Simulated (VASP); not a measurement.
Here is a VASP 6.6.1 calculation.

Contents of INCAR:

```
SYSTEM = FeRu
PREC = Accurate
ENCUT = 520
EDIFF = 1E-7
ISMEAR = -1
SIGMA = 0.05
LREAL = .False.
LASPH = .True.
NELM = 60
ALGO = Normal
ISIF = 2
LWAVE = .False.
LCHARG = .False.
NBANDS = 18
```

KPOINTS

```
regular mesh
0
Gamma
  12 12 7
  0 0 0
```

Contents of POSCAR:

```
FeRu
1.0
    2.4117691133      0.0000000000      0.0000000000
   -1.2058845566      2.0886533202      0.0000000000
    0.0000000000      0.0000000000      3.7144099010
Fe Ru
1 1
Direct
    0.0000000000      0.0000000000      0.5000000000
    0.6666666667      0.3333333333      0.0000000000
```

Potentials or basis: VASP PAW LDA potentials, release 64 (Fe, Ru_pv).

Command:

```console
$ cat potpaw_LDA.64/Fe/POTCAR potpaw_LDA.64/Ru_pv/POTCAR > POTCAR
$ mpirun -np 1 vasp_std > vasp.out
```

(1) Estimate the pressure.

(2) Estimate the band gap on the k mesh.

Results:

(1) 117.6 GPa.

(2) zero (bands 11 and 12 overlap by 2.87 eV).

Caveat: the cell stands under pressure; the run has no spin polarisation.

Timing: the LDA single point behind this (2 atoms in its input) needed 42 s of wall time on one MPI rank of Intel Xeon 8259CL. The host was shared, so the time is rough.
